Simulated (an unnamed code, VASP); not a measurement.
**One calculation of LiHgS, two programs**

```
Li Hg S
1.0
     4.04970    0.00000    0.00000
     0.00000    4.04970    0.00000
     0.00000    0.00000    7.43201
Li Hg S
2 2 2
Cartesian
  0.0000 2.0248 2.7174
  2.0248 0.0000 4.7147
  0.0000 0.0000 0.0000
  2.0248 2.0248 0.0000
  0.0000 2.0248 5.1444
  2.0248 0.0000 2.2876
```

Alike in both runs: functional PBE; k mesh 10 × 10 × 6; occupations gaussian, width 0.1 eV; no spin polarisation.

The unnamed code relaxed the structure, and its values are those at the end. VASP's run is a single point on that final structure, the one shown.

|  | VASP | unnamed code |
| --- | --- | --- |
| version | VASP 6.6.1 | unnamed code |
| potentials or method | VASP PAW PBE potentials, release 64 (Li_sv, Hg, S) | scalar-relativistic, plane waves, PAW |
| plane-wave cutoff (eV) | 520 | 420 |
| valence electrons in the cell | 42 | 58 |

VASP gave:

```
gap on the k mesh at the Fermi level (eV) : none
rms of the force components (eV/Å)        : 0.009
```

Question: Estimate the unnamed code's values.

Answer: gap on the k mesh at the Fermi level (eV): none; rms of the force components (eV/Å): 0.000.

A gap of «none» marks a metal or a gap that the smearing closes. The functional is the same, so the differences come from potentials, cutoffs and numerics. VASP's potentials hold 42 valence electrons a cell and the unnamed code's 58, so a difference there can come from the potentials and not from the codes.

Spin-orbit coupling is off throughout. Noted on VASP's run: the cutoff is under 1.25 times that of the potentials, so the pressure is a little rough.

Run times:

|  | unnamed code | VASP |
| --- | --- | --- |
| wall time | 42 s | not given |
| run on | 1 thread | 1 core |
| processor | Intel Xeon 6975P-C (Granite Rapids) | AMD EPYC 7R13 (Zen 3) |
| launch command | `dft run input.yaml --threads 1 --pin off --max-ram 2560MiB --backend cpu --events-out ev --progress --plain --runs-dir out` | `mpirun -np 1 vasp_std > vasp.out` |

Each run was timed once on a host shared with other jobs, which can slow it. The unnamed code's time covers its whole relaxation, of 4 steps. The unnamed code was a development build. These times show the scale of the cost.
